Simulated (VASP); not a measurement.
# SbPt (Fm-3m) in VASP: notebook, part 2 of 2

VASP 6.6.1. The steps go on from the part before.

**4. Single point, PBE**

This run uses another cell than the first one, of 21.32 Å³/atom.

File INCAR:

```
PREC = Accurate
ENCUT = 500
EDIFF = 1E-6
ISMEAR = 1
SIGMA = 0.0709
LREAL = F
LASPH = T
NELM = 120
ALGO = Normal
ISIF = 2
LWAVE = F
LCHARG = T
GGA = PE
LELF = T
LVHAR = T
NBANDS = 14
GGA_COMPAT = F
```

File KPOINTS:

```
Automatic mesh
0
Gamma
  6 6 6
```

File POSCAR:

```
SbPt
1.0
    0.0000000000      2.7729400590      2.7729400590
    2.7729400590      0.0000000000      2.7729400590
    2.7729400590      2.7729400590      0.0000000000
Pt Sb
1 1
Direct
    0.0000000000      0.0000000000      0.0000000000
    0.5000000000      0.5000000000      0.5000000000
```

Potentials or basis: VASP PAW PBE potentials, release 64 (Pt, Sb).

Command:

```sh
$ cat potpaw_PBE.64/Pt/POTCAR potpaw_PBE.64/Sb/POTCAR > POTCAR
$ mpirun -np 1 vasp_std > vasp.out
```

OUTCAR:

```text
PREC = Accurate
   ENCUT = 500
   EDIFF = 1E-6
   ISMEAR = 1
   LREAL = F
   LASPH = T
   NELM = 120
   ISIF = 2
   GGA = PE

 ion  position               nearest neighbor table
   1  0.000  0.000  0.000-   2 2.77   2 2.77   2 2.77   2 2.77   2 2.77   2 2.77
   2  0.500  0.500  0.500-   1 2.77   1 2.77   1 2.77   1 2.77   1 2.77   1 2.77

  LATTYP: Found a face centered cubic cell.
 ALAT       =     5.5458801180

  Lattice vectors:

 A1 = (   0.0000000000,   2.7729400590,   2.7729400590)
 A2 = (   2.7729400590,   0.0000000000,   2.7729400590)
 A3 = (   2.7729400590,   2.7729400590,   0.0000000000)

Analysis of symmetry for initial positions (statically):
=====================================================================
 Subroutine PRICEL returns:
 Original cell was already a primitive cell.

 Routine SETGRP: Setting up the symmetry group for a
 face centered cubic supercell.

 Subroutine GETGRP returns: Found 48 space group operations
 (whereof 48 operations were pure point group operations)
 out of a pool of 48 trial point group operations.

The static configuration has the point symmetry O_h .

Analysis of symmetry for dynamics (positions and initial velocities):
=====================================================================
 Subroutine PRICEL returns:
 Original cell was already a primitive cell.

 Routine SETGRP: Setting up the symmetry group for a
 face centered cubic supercell.

 Subroutine GETGRP returns: Found 48 space group operations
 (whereof 48 operations were pure point group operations)
 out of a pool of 48 trial point group operations.

The dynamic configuration has the point symmetry O_h .

 Subroutine INISYM returns: Found 48 space group operations
 (whereof 48 operations are pure point group operations),
 and found     1 'primitive' translations

----------------------------------------------------------------------------------------

                                     Primitive cell

  volume of cell :      42.6434

  direct lattice vectors                    reciprocal lattice vectors
     0.000000000  2.772940059  2.772940059    -0.180314031  0.180314031  0.180314031
     2.772940059  0.000000000  2.772940059     0.180314031 -0.180314031  0.180314031
     2.772940059  2.772940059  0.000000000     0.180314031  0.180314031 -0.180314031

  length of vectors
     3.921529439  3.921529439  3.921529439     0.312313063  0.312313063  0.312313063

  position of ions in fractional coordinates (direct lattice)
     0.000000000  0.000000000  0.000000000
     0.500000000  0.500000000  0.500000000

  ion indices of the primitive-cell ions
   primitive index   ion index
                 1           1
                 2           2

----------------------------------------------------------------------------------------

 KPOINTS: Automatic mesh

Automatic generation of k-mesh.
 Grid dimensions read from file:
 generate k-points for:    6    6    6
[... 23 lines left out ...]
  0.333333  0.000000  0.000000      8.000000
  0.500000  0.000000  0.000000      4.000000
  0.166667  0.166667  0.000000      6.000000
  0.333333  0.166667  0.000000     24.000000
[... 8 lines left out ...]
 -0.333333  0.333333  0.166667     24.000000
 -0.333333  0.500000  0.166667     12.000000
   k-points           NKPTS =     16   k-points in BZ     NKDIM =     16   number of bands    NBANDS=     14
   number of dos      NEDOS =    301   number of ions     NIONS =      2
   total plane-waves  NPLWV =  27000
   dimension x,y,z NGX =    30 NGY =   30 NGZ =   30
   dimension x,y,z NGXF=    60 NGYF=   60 NGZF=   60
   ions per type =               1   1
   NGX,Y,Z   is equivalent  to a cutoff of  12.72, 12.72, 12.72 a.u.
   NGXF,Y,Z  is equivalent  to a cutoff of  25.44, 25.44, 25.44 a.u.
 SYSTEM =  unknown system
   PREC   = accura    normal or accurate (medium, high low for compatibility)
   ISTART =      0    job   : 0-new  1-cont  2-samecut
   ICHARG =      2    charge: 1-file 2-atom 10-const
   ISPIN  =      1    spin polarized calculation?
   LNONCOLLINEAR =      F non collinear calculations
   LSORBIT =      F    spin-orbit coupling
   LASPH  =      T    aspherical Exc in radial PAW
   ENCUT  =  500.0 eV  36.75 Ry    6.06 a.u.   7.15  7.15  7.15*2*pi/ulx,y,z
   NELM   =    120;   NELMIN=  2; NELMDL= -5     # of ELM steps
   EDIFF  = 0.1E-05   stopping-criterion for ELM
   LREAL  =      F    real-space projection
   EDIFFG = 0.1E-04   stopping-criterion for IOM
   NSW    =      0    number of steps for IOM
   IBRION =     -1    ionic relax: 0-MD 1-quasi-New 2-CG
   NFREE  =      0    steps in history (QN), initial steepest desc. (CG)
   ISIF   =      2    stress and relaxation
   ISYM   =      2    0-nonsym 1-usesym 2-fastsym
   POTIM  = 0.5000    time-step for ionic-motion
   TEBEG  =    0.0;   TEEND  =   0.0 temperature during run
   PSTRESS=    0.0 pullay stress
   NELECT =      15.0000    total number of electrons
   NUPDOWN=      -1.0000    fix difference up-down
   EMIN   =  10.00;   EMAX   =-10.00  energy-range for DOS
   EFERMI =   0.00;   METHOD = LEGACY
   ISMEAR =     1;   SIGMA  =   0.07  broadening in eV -4-tet -1-fermi 0-gaus
   EFERMI_NEDOS =   21; number of points for ismear=-14 and -15
   IALGO  =     38    algorithm
   IMIX   =      4    mixing-type and parameters
     AMIX     =   0.40;   BMIX     =  1.00
     AMIX_MAG =   1.60;   BMIX_MAG =  1.00
  volume/ion in A,a.u.               =      21.32       143.89
  Fermi-wavevector in a.u.,A,eV,Ry     =   1.155637  2.183837 18.170538  1.335497
  Thomas-Fermi vector in A             =   2.292264
   LORBIT       =      0    0 simple, 1 ext, 2 COOP (PROOUT), +10 PAW based schemes
   GGA     = PE    functional components
   LHFCALC =     F    Hartree Fock is set to
   AEXX    =    0.0000 exact exchange contribution
   IVDW    =     0    specifies the selected vdW correction
   LEPSILON=     F    determine dielectric tensor
   LRPA    =     F    only Hartree local field effects (RPA)
 non-spin polarized calculation
 Methfessel and Paxton  Order N= 1 SIGMA  =   0.07
  energy-cutoff  :      500.00
  volume of cell :       42.64
 maximum number of plane-waves:      1106
 NGX is ok and might be reduce to    30
   NGX = 15   NGY = 15   NGZ = 15

 number of electron      14.9999999 magnetization

 Free energy of the ion-electron system (eV)
  ---------------------------------------------------
  ext. energy  EPLUGINS =         0.00000000
  ---------------------------------------------------
  free energy    TOTEN  =       -10.76553794 eV

  energy without entropy =      -10.76249877  energy(sigma->0) =      -10.76452488

 E-fermi :   9.0102     XC(G=0): -11.2451

 val. band max:        8.9982218372   @ k =   0.5000   0.3333   0.0000
 cond. band min:       9.0428968155   @ k =  -0.3333   0.3333   0.1667
 fundamental gap:      0.0446749783
 Fermi energy:         9.0101797144

 k-point     1 :       0.0000    0.0000    0.0000
  band No.  band energies     occupation
      1      -3.0942      2.00000
      2       5.7976      2.00000
      3       5.7976      2.00000
      4       5.7976      2.00000
      5       5.8552      2.00000
      6       5.8552      2.00000
      7      10.2774     -0.00000
      8      10.2774     -0.00000
      9      10.2774     -0.00000
     10      13.5962      0.00000
     11      17.0511      0.00000
     12      19.4242      0.00000
     13      19.4242      0.00000
     14      19.4242      0.00000
[... 241 lines left out ...]
      1      -0.5705      2.00000
      2       4.4949      2.00000
      3       4.6019      2.00000
      4       4.7942      2.00000
      5       6.8241      2.00000
      6       6.9885      2.00000
      7       7.1654      2.00000
      8       7.5946      2.00000
      9       7.9440      2.00000
     10      13.2950      0.00000
     11      16.9386      0.00000
     12      18.7493      0.00000
     13      19.2819      0.00000
     14      23.0133      0.00000

------------------------ aborting loop because EDIFF is reached ----------------------------------------

  FORCE on cell =-STRESS in cart. coord.  units (eV):
  Direction    XX          YY          ZZ          XY          YZ          ZX
  --------------------------------------------------------------------------------------
  -------------------------------------------------------------------------------------
  Total       -0.0891716     -0.0891716     -0.0891716      0.0000000     -0.0000000      0.0000000
  in kB       -3.3503144     -3.3503144     -3.3503144      0.0000000     -0.0000000      0.0000000
  external PRESSURE =      -3.3503144 kB  Pullay stress =       0.0000000 kB

 VOLUME and BASIS-vectors are now :
 -----------------------------------------------------------------------------
  energy-cutoff  :      500.00
  volume of cell :       42.64
      direct lattice vectors                 reciprocal lattice vectors
     0.000000000  2.772940059  2.772940059    -0.180314031  0.180314031  0.180314031
     2.772940059  0.000000000  2.772940059     0.180314031 -0.180314031  0.180314031
     2.772940059  2.772940059  0.000000000     0.180314031  0.180314031 -0.180314031

 POSITION                                       TOTAL-FORCE (eV/Angst)
 -----------------------------------------------------------------------------------
      0.00000      0.00000      0.00000         0.000000      0.000000      0.000000
      2.77294      2.77294      2.77294         0.000000     -0.000000      0.000000
 -----------------------------------------------------------------------------------
    total drift:                               -0.000000      0.000000      0.000000

  FREE ENERGIE OF THE ION-ELECTRON SYSTEM (eV)
  ---------------------------------------------------
  free  energy   TOTEN  =       -10.7655379393 eV

  energy  without entropy=      -10.7624987697  energy(sigma->0) =      -10.76452488
```

OSZICAR:

```text
N       E                     dE             d eps       ncg     rms          rms(c)
DAV:   1     0.666800378812E+02    0.66680E+02   -0.58812E+03   448   0.856E+02
DAV:   2    -0.887044387488E+01   -0.75550E+02   -0.68916E+02   532   0.179E+02
DAV:   3    -0.109552177268E+02   -0.20848E+01   -0.20389E+01   538   0.314E+01
DAV:   4    -0.109704498513E+02   -0.15232E-01   -0.15230E-01   550   0.307E+00
DAV:   5    -0.109706423867E+02   -0.19254E-03   -0.19253E-03   538   0.365E-01    0.678E+00
DAV:   6    -0.108026549771E+02    0.16799E+00   -0.73945E-01   502   0.702E+00    0.329E+00
DAV:   7    -0.107734110525E+02    0.29244E-01   -0.60502E-02   496   0.213E+00    0.204E+00
DAV:   8    -0.107656345058E+02    0.77765E-02   -0.26020E-02   538   0.126E+00    0.245E-01
DAV:   9    -0.107655549549E+02    0.79551E-04   -0.50158E-04   520   0.161E-01    0.176E-01
DAV:  10    -0.107655338041E+02    0.21151E-04   -0.23770E-04   502   0.985E-02    0.172E-02
DAV:  11    -0.107655399357E+02   -0.61316E-05   -0.13005E-05   574   0.302E-02    0.150E-02
DAV:  12    -0.107655382534E+02    0.16823E-05   -0.13906E-06   390   0.891E-03    0.321E-03
DAV:  13    -0.107655379393E+02    0.31410E-06   -0.13892E-07   290   0.266E-03
   1 F= -.10765538E+02 E0= -.10764525E+02  d E =-.303917E-02
```

Wall time 14 s (1 thread of Intel Xeon Platinum 8259CL at 2.50GHz (Skylake/Cascade Lake), shared host); peak memory 0.17 GiB.

What came out:

```
Free energy            : -10.7655 eV
Pressure               : -0.3 GPa
Band gap on the k mesh : zero (an odd number of electrons rules out a gap without spin polarisation)
```

Caveat: spin-orbit coupling is left out, which moves the levels of the heavy elements.

**5. Summary**

| level | potentials or basis | cell | gap on the mesh (eV) | pressure (GPa) |
| --- | --- | --- | --- | --- |
| LDA | VASP PAW LDA potentials, release 64 (Pt, Sb) | a = 3.841 Å, angles 60.0°, 2 atoms | none | 0.3 |
| PBE | VASP PAW PBE potentials, release 64 (Pt, Sb) | a = 3.921 Å, angles 60.0°, 2 atoms | none | -0.3 |
| PBE | VASP PAW PBE potentials, release 64 (Pt, Sb) | a = 3.922 Å, angles 60.0°, 2 atoms | none | -0.3 |

Alike in all rows: task single point; no spin polarisation; k mesh 6 × 6 × 6; cutoff (eV) 500; smearing methfessel-paxton 0.0709 eV.

Caveats: spin-orbit coupling is left out, which moves the levels of the heavy elements.

Absolute energies hang on the potentials; compare differences alone.

The gap in the log of VASP goes by the Fermi energy; the results here count the filled bands.